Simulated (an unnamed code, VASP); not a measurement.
# Fe2B: VASP beside the unnamed code

```xyz
6
Lattice="-2.5444 2.5444 2.1191 2.5444 -2.5444 2.1191 2.5444 2.5444 -2.1191" Properties=species:S:1:pos:R:3 pbc="T T T"
Fe    3.3964    0.8519    0.0000
Fe    0.8519    1.6925    0.0000
Fe   -0.8519    1.6925    2.1191
Fe    1.6925    0.8519    2.1191
B     0.0000    0.0000    3.1787
B     0.0000    0.0000    1.0596
```

Alike in both runs: task single point; functional r2SCAN; k mesh 12 × 12 × 12; occupations gaussian, width 0.1 eV; collinear spin.

|  | VASP | unnamed code |
| --- | --- | --- |
| version | VASP 6.6.1 | unnamed code |
| potentials or method | VASP PAW PBE potentials, release 64 (Fe, B) | scalar-relativistic, plane waves, PAW |
| plane-wave cutoff (eV) | 520 | 500 |
| valence electrons in the cell | 38 | 70 |

|  | VASP | unnamed code | unnamed code less VASP |
| --- | --- | --- | --- |
| gap on the k mesh at the Fermi level (eV) | none | none | - |
| pressure (GPa) | 0.1 | 0.0 | -0.11 |
| traceless stress, the component that is largest in VASP (GPa) | -0.16 | -0.04 | +0.120 |
| rms of the force components (eV/Å) | 0.006 | 0.003 | -0.0034 |
| net moment per atom (μB) | 1.54 | 1.55 | +0.005 |
| size of the moment on the site where the two differ most (μB) | 2.44 | 2.45 | +0.005 |

VASP's potentials were made for PBE, not for r2SCAN. Site moments also hang on the region over which each program counts them. Atom by atom the forces differ by 0.008 eV/Å (rms over components). A gap of «none» marks a metal or a gap that the smearing closes. VASP's potentials hold 38 valence electrons a cell and the unnamed code's 70, so a difference there can come from the potentials and not from the codes. The unnamed code's warnings: stability check not made.

How long it took:

- unnamed code: 5.7 min of wall time on 2 threads of an Intel Xeon at 2.5 GHz (Skylake/Cascade Lake), started by `dft run input.yaml --threads 2 --pin off --max-ram 5120MiB --backend cpu --events-out ev --progress --plain --runs-dir out`.

Each run was timed once on a shared host, so it is rough. A run may also have computed things that aren't shown. The unnamed code was a development build. These times show the scale of the cost.
